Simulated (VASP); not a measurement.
A run of VASP 6.6.1:

Contents of INCAR:

```
ALGO = Normal ; EDIFF = 1E-6
ENCUT = 500 ; GGA = PE
GGA_COMPAT = F ; ISIF = 2
ISMEAR = 1 ; LASPH = T
LCHARG = F ; LREAL = F
LWAVE = F ; NBANDS = 30
NELM = 120 ; PREC = Accurate
SIGMA = 0.02
```

KPOINTS

```
k-points
0
Gamma
  4 4 4
```

The input POSCAR:

```
In3As
1.0
    4.6661107719      0.0000000000      0.0000000000
    0.0000000000      4.6661107719      0.0000000000
    0.0000000000      0.0000000000      4.6661107719
As In
1 3
Direct
    0.0000000000      0.0000000000      0.0000000000
    0.0000000000      0.5000000000      0.5000000000
    0.5000000000      0.0000000000      0.5000000000
    0.5000000000      0.5000000000      0.0000000000
```

Potentials or basis: VASP PAW PBE potentials, release 64 (As, In_d).

Launch:

```console
$ cat potpaw_PBE.64/As/POTCAR potpaw_PBE.64/In_d/POTCAR > POTCAR
$ mpirun -np 1 vasp_std > vasp.out
```

Hardware: 1 thread of Intel Xeon 8481C, with other jobs on the host.

Task: How long does it take, and how much memory?

Result: Run time: 33 s on 1 thread of Intel Xeon 8481C, with other jobs on the host, peak memory 0.21 GiB. Counts: scf iterations 13, k points 10.
